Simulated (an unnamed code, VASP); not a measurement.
## Hf2N in VASP and in the unnamed code

INCAR

```
  PREC = Accurate
  ENCUT = 520
  EDIFF = 1E-6
  ISMEAR = 0
  SIGMA = 0.1
  LREAL = False
  LASPH = True
  NELM = 120
  ALGO = Normal
  ISIF = 2
  LWAVE = False
  LCHARG = False
  LDIPOL = True
  IDIPOL = 3
  DIPOL = 0.5 0.5 0.500
  GGA = PS
  NBANDS = 62
  GGA_COMPAT = False
  NELMDL = -8
```

KPOINTS

```
Automatic mesh
0
Gamma
  12 12 1
```

The input POSCAR:

```
Hf2N
1.0
    3.1933492915      0.0000000000      0.0000000000
   -1.5966746458      2.7655216096      0.0000000000
    0.0000000000      0.0000000000     32.9303964905
Hf N
8 4
Direct
    0.6666666667      0.3333333333      0.2277531035
    0.0000000000      0.0000000000      0.3040965327
    0.6666666667      0.3333333333      0.3829624090
    0.3333333333      0.6666666667      0.4618282854
    0.6666666667      0.3333333333      0.5381717146
    0.3333333333      0.6666666667      0.6170375910
    0.0000000000      0.0000000000      0.6959034673
    0.3333333333      0.6666666667      0.7722468965
    0.3333333333      0.6666666667      0.3439635134
    0.0000000000      0.0000000000      0.4219613047
    0.0000000000      0.0000000000      0.5780386953
    0.6666666667      0.3333333333      0.6560364866
```

Input for the unnamed code:

```yaml
crystal:
  lattice:
    - [3.1933492915, 0.0, 0.0]
    - [-1.5966746458, 2.7655216096, 0.0]
    - [0.0, 0.0, 32.9303964905]
  atoms:
    - { symbol: Hf, position: [0.6666666667, 0.3333333333, 0.2277531035] }
    - { symbol: Hf, position: [0.0, 0.0, 0.3040965327] }
    - { symbol: "N", position: [0.3333333333, 0.6666666667, 0.3439635134] }
    - { symbol: Hf, position: [0.6666666667, 0.3333333333, 0.382962409] }
    - { symbol: "N", position: [0.0, 0.0, 0.4219613047] }
    - { symbol: Hf, position: [0.3333333333, 0.6666666667, 0.4618282854] }
    - { symbol: Hf, position: [0.6666666667, 0.3333333333, 0.5381717146] }
    - { symbol: "N", position: [0.0, 0.0, 0.5780386953] }
    - { symbol: Hf, position: [0.3333333333, 0.6666666667, 0.617037591] }
    - { symbol: "N", position: [0.6666666667, 0.3333333333, 0.6560364866] }
    - { symbol: Hf, position: [0.0, 0.0, 0.6959034673] }
    - { symbol: Hf, position: [0.3333333333, 0.6666666667, 0.7722468965] }
basis:
  ecutwfc: 420
kpoints:
  mp_grid: { grid: [12, 12, 1] }
hamiltonian:
  xc: pbesol
scf:
  occupations: { method: gaussian, width: 0.1 }
output:
  forces: true
  stress: true
  eigenvalues: true
efield:
  axis: 3
  dipole_correction: true
  ramp_width: 0.04
```

Alike in both runs: task single point; functional PBEsol; k mesh 12 × 12 × 1; occupations gaussian, width 0.1 eV; no spin polarisation.

|  | VASP | unnamed code |
| --- | --- | --- |
| version | VASP 6.6.1 | unnamed code |
| potentials or method | VASP PAW PBE potentials, release 64 (Hf_pv, N) | scalar-relativistic, plane waves, PAW |
| plane-wave cutoff (eV) | 520 | 420 |
| valence electrons in the cell | 100 | 228 |

|  | VASP | unnamed code | unnamed code less VASP |
| --- | --- | --- | --- |
| gap on the k mesh at the Fermi level (eV) | none | none | - |
| rms of the force components (eV/Å) | 0.183 | 0.184 | +0.0014 |

VASP's potentials were made for PBE, not for PBEsol. A gap of «none» marks a metal or a gap that the smearing closes. With one functional, cell and mesh, what is left measures potentials, basis and numerics. VASP's potentials hold 100 valence electrons a cell and the unnamed code's 228, so a difference there can come from the potentials and not from the codes.

Spin-orbit coupling is off throughout.

Cost of the runs:

|  | VASP | unnamed code |
| --- | --- | --- |
| wall time | not given | 47 s |
| run on | 1 core | 1 thread |
| processor | virtual AMD Turin | Intel Xeon 6975P-C (Granite Rapids) |
| launch command | `mpirun -np 1 vasp_std > vasp.out` | `dft run input.yaml --threads 1 --pin off --max-ram 2560MiB --backend cpu --events-out ev --progress --plain --runs-dir out` |

Each time is that of a single run on a shared host, so it is rough. A time includes anything else that the run computed. The unnamed code was a development build. These times show the scale of the cost.
